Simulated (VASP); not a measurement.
Input of a VASP 6.6.1 run:

Contents of POSCAR:

```
MnO2
1.0
    2.8565781804      0.0000000000      0.0000000000
   -1.4282890902      2.4738692722      0.0000000000
    0.0000000000      0.0000000000      4.6013740589
Mn O
1 2
Direct
    0.0000000000      0.0000000000      0.5000000000
    0.3333333333      0.6666666667      0.7062925700
    0.6666666667      0.3333333333      0.2937074300
```

File INCAR.step1:

```
SYSTEM = MnO2
PREC = Accurate ; ENCUT = 520
EDIFF = 1E-5 ; ISMEAR = -1
SIGMA = 0.05 ; LREAL = .FALSE.
LASPH = .TRUE. ; NELM = 150
ALGO = Normal ; ISIF = 2
LWAVE = .TRUE. ; ISPIN = 2
MAGMOM = 4 0 0 ; LORBIT = 11
LMAXMIX = 4 ; GGA = PE
NBANDS = 24 ; KPAR = 2
```

File INCAR.step2:

```
SYSTEM = MnO2
PREC = Accurate ; ENCUT = 520
EDIFF = 1E-7 ; ISMEAR = -1
SIGMA = 0.05 ; LREAL = .FALSE.
LASPH = .TRUE. ; NELM = 150
ALGO = Normal ; ISIF = 2
LWAVE = .FALSE. ; LCHARG = .TRUE.
ISPIN = 2 ; MAGMOM = 4 0 0
LORBIT = 11 ; LMAXMIX = 4
GGA = PE ; LHFCALC = .TRUE.
AEXX = 0.25 ; HFSCREEN = 0.3
PRECFOCK = Normal ; LVHAR = .TRUE.
ISTART = 1 ; NBANDS = 24
KPAR = 2
```

Contents of KPOINTS:

```
Automatic mesh
0
G
  6 6 3
  0 0 0
```

Potentials or basis: VASP PAW PBE potentials, release 64 (Mn_pv, O).

Run with:

```console
$ cat potpaw_PBE.64/Mn_pv/POTCAR potpaw_PBE.64/O/POTCAR > POTCAR
$ cp INCAR.step1 INCAR
$ mpirun -np 2 vasp_std > vasp.out
$ cp INCAR.step2 INCAR
$ mpirun -np 2 vasp_std > vasp.out
```

(1) Predict the site moments.

(2) Predict the net moment.

## Answers

(1) Mn +3.05; O -0.04 μB.

(2) 3.00 μB per cell.

Caveat: the k points lie up to 0.46 Å⁻¹ apart; a cell with one magnetic atom can't hold antiferromagnetic order, which such compounds often take.

Cost: the VASP run behind this (3 atoms in its input) took 44 min on 2 MPI ranks of Intel Xeon Platinum 8124M (Skylake/Cascade Lake). The host was shared with other jobs, which can slow a run.
